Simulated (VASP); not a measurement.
In2SbN3:

```
CELL_PARAMETERS angstrom
-2.54032 2.54032 5.17028
2.54032 -2.54032 5.17028
2.54032 2.54032 -5.17028
ATOMIC_POSITIONS crystal
In 0.81705 0.31705 0.50000
In 0.31705 0.81705 0.50000
Sb 0.91064 0.91064 0.00000
N 0.98415 0.48415 0.50000
N 0.48415 0.98415 0.50000
N 0.20771 0.20771 0.00000
```

The cell was generated, and may not be a known phase.

- Program: VASP 6.6.1
- Task: relaxation of cell and atoms
- Functional: PBE
- Potentials or basis: VASP PAW PBE potentials, release 64 (In_d, Sb, N)
- Cutoff: 600 eV
- k mesh: 3 × 3 × 3
- Occupations: gaussian, width 0.15 eV
- Spin: no spin polarisation

At the start: pressure 12.8 GPa; volume 22.24 Å³/atom.

Task: Where does the relaxation end?

Result: Over 29 steps the energy falls by 1734.3 meV/atom and the volume is 15.80 Å³/atom (-29.0 %); space group I4mm (No. 107, to 0.1 Å) before and after.

Step by step:
```
step  energy change (eV)  largest force (eV/Å)  pressure (GPa)  volume (Å³)
   1              0.0000               12.3494           12.81       133.46
   2             -2.3341                2.6199          -13.45       168.84
   3             -2.4783                2.6795          -13.44       166.17
   4             -2.6282                2.7578          -13.38       163.61
   5             -3.6441                3.6932          -11.31       148.35
   6             -3.8204                4.4782           -7.25       140.86
   7             -3.8425                4.1619           -9.27       143.58
   8             -3.8522                4.2728           -8.63       142.59
   9             -6.1289                4.8047           -8.74       123.74
  10             -8.1885                0.8790           37.94        77.21
  11             -8.6129                4.8996           -2.32       100.58
  12             -9.3262                3.5706            9.31        88.38
  13             -9.5925                5.2188           11.03        89.15
  14             -9.9644                0.3627            7.79        88.86
  15            -10.1345                0.4165           -3.25        97.57
  16            -10.1504                0.2365           -1.13        95.37
  17            -10.2071                0.4508           -0.52        95.04
  18            -10.2317                1.7641            1.10        94.43
  19            -10.2339                1.2995            0.51        94.62
  20            -10.2629                1.2940            0.50        94.61
  21            -10.3364                1.2771            0.95        94.51
  22            -10.2935                1.2127            4.34        94.09
  23            -10.3572                1.3067            1.87        94.40
  24            -10.3989                0.4779            0.27        95.15
  25            -10.4035                0.1402           -0.44        95.51
  26            -10.4035                0.1596           -0.40        95.49
  27            -10.4046                0.1309           -0.21        95.34
  28            -10.4055                0.0980            0.01        95.16
  29            -10.4056                0.0558            0.47        94.81
```

Final structure:
```xyz
6
Lattice="-2.3318 2.3318 4.3591 2.3318 -2.3318 4.3591 2.3318 2.3318 -4.3591" Properties=species:S:1:pos:R:3 pbc="T T T"
In    0.0000    2.3318    2.1832
In    2.3318    0.0000    2.1832
Sb    0.0000    0.0000    8.6114
N     2.3318    0.0000    0.0322
N     0.0000    2.3318    0.0322
N     0.0000    0.0000    1.9596
```

Caveat: the k points lie up to 0.51 Å⁻¹ apart in the final cell; the volume moved by over 15 % at a fixed basis, so the end points are rough; the relaxation stopped at a loose force limit of 0.08 eV/Å, so its end isn't a converged minimum.

Time and hardware: the PBE cell relaxation behind this (6 atoms in its input) needed 21 min of wall time on one MPI rank of Intel Xeon (Emerald Rapids). Launch command: `mpirun -np 1 vasp_std > vasp.out`. The host was shared, so the time is rough.
